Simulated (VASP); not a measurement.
Input of a VASP 6.6.1 run:

INCAR

```
SYSTEM = Na15PbS8
ALGO     = Normal         ! electronic algorithm
EDIFF    = 1E-8           ! SCF threshold, eV
ENCUT    = 520            ! plane-wave cutoff, eV
GGA      = PE             ! functional
ISIF     = 2              ! what is computed and relaxed
ISMEAR   = -1             ! smearing method
ISYM     = 0            
LASPH    = .TRUE.         ! aspherical terms in the spheres
LCHARG   = .FALSE.        ! write CHGCAR
LEFG     = .TRUE.       
LREAL    = Auto         
LWAVE    = .FALSE.        ! write WAVECAR
NBANDS   = 102            ! bands
NELECT   = 166.0        
NELM     = 100            ! most SCF steps
PREC     = Accurate       ! precision mode
SIGMA    = 0.01           ! smearing width, eV
```

The input KPOINTS:

```
k-points
0
G
  3 3 3
  0 0 0
```

POSCAR

```
Na15PbS8
1.0
    0.0000000000      4.2926825200      8.3111071100
    7.0639744700      0.0000000000      8.3111071100
    7.0639744700      4.2926825200      0.0000000000
Na Pb S
15 1 8
Direct
    0.8389790400      0.2339600400      0.4110209600
    0.3389790400      0.7339600400      0.9110209600
    0.4694945650      0.6984681850      0.2805054350
    0.3015318150      0.0305054350      0.4484681850
    0.8015318150      0.5305054350      0.9484681850
    0.2339600400      0.3389790400      0.5160399600
    0.7339600400      0.8389790400      0.0160399600
    0.5305054350      0.3015318150      0.7194945650
    0.0305054350      0.8015318150      0.2194945650
    0.6610209600      0.2660399600      0.0889790400
    0.1610209600      0.7660399600      0.5889790400
    0.2660399600      0.1610209600      0.9839600400
    0.7660399600      0.6610209600      0.4839600400
    0.1984681850      0.4694945650      0.0515318150
    0.6984681850      0.9694945650      0.5515318150
    0.9694945650      0.1984681850      0.7805054350
    0.0546143000      0.0577215000      0.1953857000
    0.5546143000      0.5577215000      0.6953857000
    0.9422785000      0.4453857000      0.3077215000
    0.4422785000      0.9453857000      0.8077215000
    0.5577215000      0.0546143000      0.1922785000
    0.0577215000      0.5546143000      0.6922785000
    0.4453857000      0.4422785000      0.3046143000
    0.9453857000      0.9422785000      0.8046143000
```

Potentials or basis: VASP PAW PBE potentials, release 64 (Na_pv, Pb_d, S).

Command:

```bash
$ cat potpaw_PBE.64/Na_pv/POTCAR potpaw_PBE.64/Pb_d/POTCAR potpaw_PBE.64/S/POTCAR > POTCAR
$ mpirun -np 1 vasp_std > vasp.out
```

(1) Predict the largest force.

Results:

(1) 0.307 eV/Å.

Caveat: the cell carries a net charge on a neutralising background, which shifts energy and pressure; without QUAD_EFG the Cq values of the log hold for a quadrupole moment of 1 mb, not for the nuclei.

Cost: the VASP run behind this (24 atoms in its input) needed 32 min (wall time) on one MPI rank of Intel Xeon Platinum 8488C (Sapphire Rapids). The host was shared, so the time is rough.
